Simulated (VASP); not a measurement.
H, 2 atoms in the cell. The structure is hexagonal, space group P6_3/mmc (No. 194). The conventional cell has a = 5.965 Å, b = 5.965 Å, c = 4.067 Å, α = 90.00°, β = 90.00°, γ = 120.00°. Within 5.2 Å of H (site symmetry -6m2) lie 8 H at 4.00 to 4.07 Å. 

* Program: VASP 6.6.1
* Task: single point
* Functional: PBE
* Potentials or basis: VASP PAW PBE potentials, release 64 (H)
* Cutoff: 520 eV
* k mesh: 6 × 6 × 6
* Occupations: gaussian, width 0.05 eV
* Spin: collinear spin
* Starting moments: [1.05, 1.05] μB
* Dipole correction: no
* Further INCAR settings: ALGO = Normal; EDIFF = 1e-06; NBANDS = 12

Potentials or basis: VASP PAW PBE potentials, release 64 (H).

The run is started by

```console
$ cat potpaw_PBE.64/H/POTCAR > POTCAR
$ mpirun -np 1 vasp_std > vasp.out
```

Hardware: 1 thread of AMD EPYC 9755 128-Core Processor, on a shared host.

**Question.** How long does it take, and how much memory?

**Answer.** Run time: 75 s on 1 thread of AMD EPYC 9755 128-Core Processor, on a shared host, peak memory 0.27 GiB. Counts: scf iterations 21, k points 28.
